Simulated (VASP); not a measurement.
# NbTe (P-6m2) in VASP: single point with PBE

Aim: the single point of NbTe with PBE.

Everything below comes from runs of VASP 6.6.1. Logs are shortened: lines on timing, memory, paths and dates and some standing lists are left out, and cuts for length are marked.

**1. The cell of the first run**

The structure is hexagonal, space group P-6m2 (No. 187). The conventional cell has a = 3.682 Å, b = 3.682 Å, c = 3.711 Å, α = 90.00°, β = 90.00°, γ = 120.00°. Nb (site symmetry -6m2) has 6 Te at 2.82 Å and 8 Nb at 3.68 to 3.71 Å within 3.8 Å. Within 3.8 Å of Te (site symmetry -6m2) lie 6 Nb at 2.82 Å and 8 Te at 3.68 to 3.71 Å.

**2. Single point, PBE**

The input, INCAR:

```
SYSTEM = NbTe
PREC     = Accurate       ! precision mode
ENCUT    = 500            ! plane-wave cutoff, eV
EDIFF    = 1E-6           ! SCF threshold, eV
ISMEAR   = 0              ! smearing method
SIGMA    = 0.1            ! smearing width, eV
LREAL    = .False.        ! projectors in reciprocal space
LASPH    = .True.         ! aspherical terms in the spheres
NELM     = 120            ! most SCF steps
ALGO     = Normal         ! electronic algorithm
ISIF     = 2              ! what is computed and relaxed
LWAVE    = .False.        ! write WAVECAR
LCHARG   = .False.        ! write CHGCAR
GGA      = PE             ! functional
NBANDS   = 16             ! bands
GGA_COMPAT= .False.
```

The input, KPOINTS:

```
Automatic mesh
0
Gamma
  6 6 6
  0 0 0
```

The input, POSCAR:

```
NbTe
1.0
    3.6821675339      0.0000000000      0.0000000000
   -1.8410837670      3.1888506254      0.0000000000
    0.0000000000      0.0000000000      3.7105882306
Nb Te
1 1
Direct
    0.3333333333      0.6666666667      0.5000000000
    0.6666666667      0.3333333333      0.0000000000
```

Potentials or basis: VASP PAW PBE potentials, release 64 (Nb_sv, Te).

The run is started by

```console
$ cat potpaw_PBE.64/Nb_sv/POTCAR potpaw_PBE.64/Te/POTCAR > POTCAR
$ mpirun -np 1 vasp_std > vasp.out
```

OUTCAR:

```text
SYSTEM = NbTe
   PREC = Accurate
   ENCUT = 500
   EDIFF = 1E-6
   ISMEAR = 0
   LREAL = .False.
   LASPH = .True.
   NELM = 120
   ISIF = 2
   GGA = PE

 ion  position               nearest neighbor table
   1  0.333  0.667  0.500-   2 2.82   2 2.82   2 2.82   2 2.82   2 2.82   2 2.82
   2  0.667  0.333  0.000-   1 2.82   1 2.82   1 2.82   1 2.82   1 2.82   1 2.82

  LATTYP: Found a hexagonal cell.
 ALAT       =     3.6821675339
 C/A-ratio  =     1.0077184692

  Lattice vectors:

 A1 = (   3.6821675339,   0.0000000000,   0.0000000000)
 A2 = (  -1.8410837670,   3.1888506254,   0.0000000000)
 A3 = (   0.0000000000,   0.0000000000,   3.7105882306)

Analysis of symmetry for initial positions (statically):
=====================================================================
 Subroutine PRICEL returns:
 Original cell was already a primitive cell.

 Routine SETGRP: Setting up the symmetry group for a
 hexagonal supercell.

 Subroutine GETGRP returns: Found 12 space group operations
 (whereof 12 operations were pure point group operations)
 out of a pool of 24 trial point group operations.

The static configuration has the point symmetry D_3h.

Analysis of symmetry for dynamics (positions and initial velocities):
=====================================================================
 Subroutine PRICEL returns:
 Original cell was already a primitive cell.

 Routine SETGRP: Setting up the symmetry group for a
 hexagonal supercell.

 Subroutine GETGRP returns: Found 12 space group operations
 (whereof 12 operations were pure point group operations)
 out of a pool of 24 trial point group operations.

The dynamic configuration has the point symmetry D_3h.

 Subroutine INISYM returns: Found 12 space group operations
 (whereof 12 operations are pure point group operations),
 and found     1 'primitive' translations

----------------------------------------------------------------------------------------

                                     Primitive cell

  volume of cell :      43.5693

  direct lattice vectors                    reciprocal lattice vectors
     3.682167534  0.000000000  0.000000000     0.271579169  0.156796306  0.000000000
    -1.841083767  3.188850625  0.000000000     0.000000000  0.313592613  0.000000000
     0.000000000  0.000000000  3.710588231     0.000000000  0.000000000  0.269499049

  length of vectors
     3.682167534  3.682167534  3.710588231     0.313592613  0.313592613  0.269499049
[... 80 lines left out ...]
   NELM   =    120;   NELMIN=  2; NELMDL= -5     # of ELM steps
   EDIFF  = 0.1E-05   stopping-criterion for ELM
   LREAL  =      F    real-space projection
   EDIFFG = 0.1E-04   stopping-criterion for IOM
   NSW    =      0    number of steps for IOM
   IBRION =     -1    ionic relax: 0-MD 1-quasi-New 2-CG
   NFREE  =      0    steps in history (QN), initial steepest desc. (CG)
   ISIF   =      2    stress and relaxation
   ISYM   =      2    0-nonsym 1-usesym 2-fastsym
   POTIM  = 0.5000    time-step for ionic-motion
   TEBEG  =    0.0;   TEEND  =   0.0 temperature during run
   PSTRESS=    0.0 pullay stress
   NELECT =      19.0000    total number of electrons
   NUPDOWN=      -1.0000    fix difference up-down
   EMIN   =  10.00;   EMAX   =-10.00  energy-range for DOS
   EFERMI =   0.00;   METHOD = LEGACY
   ISMEAR =     0;   SIGMA  =   0.10  broadening in eV -4-tet -1-fermi 0-gaus
   EFERMI_NEDOS =   21; number of points for ismear=-14 and -15
   IALGO  =     38    algorithm
   IMIX   =      4    mixing-type and parameters
     AMIX     =   0.40;   BMIX     =  1.00
     AMIX_MAG =   1.60;   BMIX_MAG =  1.00
  volume/ion in A,a.u.               =      21.78       147.01
  Fermi-wavevector in a.u.,A,eV,Ry     =   1.241459  2.346018 20.969592  1.541222
  Thomas-Fermi vector in A             =   2.375856
   LORBIT       =      0    0 simple, 1 ext, 2 COOP (PROOUT), +10 PAW based schemes
   GGA     = PE    functional components
   LHFCALC =     F    Hartree Fock is set to
   AEXX    =    0.0000 exact exchange contribution
   IVDW    =     0    specifies the selected vdW correction
   LEPSILON=     F    determine dielectric tensor
   LRPA    =     F    only Hartree local field effects (RPA)
 non-spin polarized calculation
 Gauss-broadening in eV      SIGMA  =   0.10
  energy-cutoff  :      500.00
  volume of cell :       43.57
 maximum number of plane-waves:      1119
 NGX is ok and might be reduce to    28

 number of electron      19.0000002 magnetization

 Free energy of the ion-electron system (eV)
  ---------------------------------------------------
  ext. energy  EPLUGINS =         0.00000000
  ---------------------------------------------------
  free energy    TOTEN  =       -13.62309671 eV

  energy without entropy =      -13.61220141  energy(sigma->0) =      -13.61764906

 E-fermi :  11.1760     XC(G=0): -11.3122

 val. band max:       11.1703936157   @ k =   0.1667  -0.0000   0.0000
 cond. band min:      11.2238794184   @ k =   0.3333   0.1667   0.1667
 fundamental gap:      0.0534858027
 Fermi energy:        11.1759553132

 k-point     1 :       0.0000    0.0000    0.0000
  band No.  band energies     occupation
      1     -44.4483      2.00000
      2     -20.6488      2.00000
      3     -20.4481      2.00000
      4     -20.4481      2.00000
      5      -3.1561      2.00000
      6       8.0307      2.00000
[... 433 lines left out ...]
      3     -20.5356      2.00000
      4     -20.4602      2.00000
      5      -1.3226      2.00000
      6       4.7745      2.00000
[... 8 lines left out ...]
     15      16.4816      0.00000
     16      18.5552      0.00000

 [... further k-points ...]

------------------------ aborting loop because EDIFF is reached ----------------------------------------

  FORCE on cell =-STRESS in cart. coord.  units (eV):
  Direction    XX          YY          ZZ          XY          YZ          ZX
  --------------------------------------------------------------------------------------
  -------------------------------------------------------------------------------------
  Total       -0.0247372     -0.0247372     -0.0493895      0.0000000      0.0000000     -0.0000000
  in kB       -0.9096623     -0.9096623     -1.8162053      0.0000000      0.0000000     -0.0000000
  external PRESSURE =      -1.2118433 kB  Pullay stress =       0.0000000 kB

 VOLUME and BASIS-vectors are now :
 -----------------------------------------------------------------------------
  energy-cutoff  :      500.00
  volume of cell :       43.57
      direct lattice vectors                 reciprocal lattice vectors
     3.682167534  0.000000000  0.000000000     0.271579169  0.156796306  0.000000000
    -1.841083767  3.188850625  0.000000000     0.000000000  0.313592613  0.000000000
     0.000000000  0.000000000  3.710588231     0.000000000  0.000000000  0.269499049

 POSITION                                       TOTAL-FORCE (eV/Angst)
 -----------------------------------------------------------------------------------
     -0.00000      2.12590      1.85529        -0.000000      0.000000      0.000000
      1.84108      1.06295      0.00000         0.000000      0.000000      0.000000
 -----------------------------------------------------------------------------------
    total drift:                                0.000000     -0.000000     -0.000000

  FREE ENERGIE OF THE ION-ELECTRON SYSTEM (eV)
  ---------------------------------------------------
  free  energy   TOTEN  =       -13.6230967148 eV

  energy  without entropy=      -13.6122014137  energy(sigma->0) =      -13.61764906
```

OSZICAR:

```text
N       E                     dE             d eps       ncg     rms          rms(c)
DAV:   1     0.146731399620E+03    0.14673E+03   -0.94260E+03   896   0.106E+03
DAV:   2    -0.440128571805E+01   -0.15113E+03   -0.14731E+03  1144   0.361E+02
DAV:   3    -0.138457284211E+02   -0.94444E+01   -0.93339E+01  1688   0.672E+01
DAV:   4    -0.140372623322E+02   -0.19153E+00   -0.19121E+00  1000   0.943E+00
DAV:   5    -0.140436499764E+02   -0.63876E-02   -0.63866E-02  1504   0.174E+00    0.704E+00
DAV:   6    -0.136494004758E+02    0.39425E+00   -0.13088E+00  1368   0.966E+00    0.308E+00
DAV:   7    -0.136289932630E+02    0.20407E-01   -0.67729E-02  1096   0.189E+00    0.166E+00
DAV:   8    -0.136229644004E+02    0.60289E-02   -0.20921E-02  1280   0.988E-01    0.216E-01
DAV:   9    -0.136230380796E+02   -0.73679E-04   -0.19579E-03  1224   0.329E-01    0.129E-01
DAV:  10    -0.136231025955E+02   -0.64516E-04   -0.29085E-04  1288   0.172E-01    0.210E-02
DAV:  11    -0.136230975118E+02    0.50837E-05   -0.25587E-05  1312   0.495E-02    0.166E-02
DAV:  12    -0.136230967148E+02    0.79697E-06   -0.14951E-06   952   0.120E-02
   1 F= -.13623097E+02 E0= -.13617649E+02  d E =-.108953E-01
```

stdout:

```text
POSCAR found type information on POSCAR NbTe
 POSCAR found :  2 types and       2 ions
 scaLAPACK will be used
 LDA part: xc-table for (Slater+PW92), standard interpolation
 POSCAR, INCAR and KPOINTS ok, starting setup
 FFT: planning ... GRIDC
 FFT: planning ... GRID_SOFT
 FFT: planning ... GRID
 WAVECAR not read
 entering main loop
```

Run time: 14 s. Hardware: 1 thread of Intel Xeon 8481C, shared host; peak memory 0.17 GiB.

Results:

| Item | Value |
| --- | --- |
| Free energy | -13.6231 eV |
| Pressure | -0.1 GPa |
| Band gap on the k mesh | zero (an odd number of electrons rules out a gap without spin polarisation) |

Stress tensor (GPa, compression positive):
```
-0.09  0.00  0.00
 0.00 -0.09  0.00
 0.00  0.00 -0.18
```

Caveat: spin-orbit coupling is left out, which moves the levels of the heavy elements; an odd number of electrons without spin polarisation forces a metal; a magnetic or distorted state may lie lower.

The gap in the log of VASP goes by the Fermi energy; the results here count the filled bands.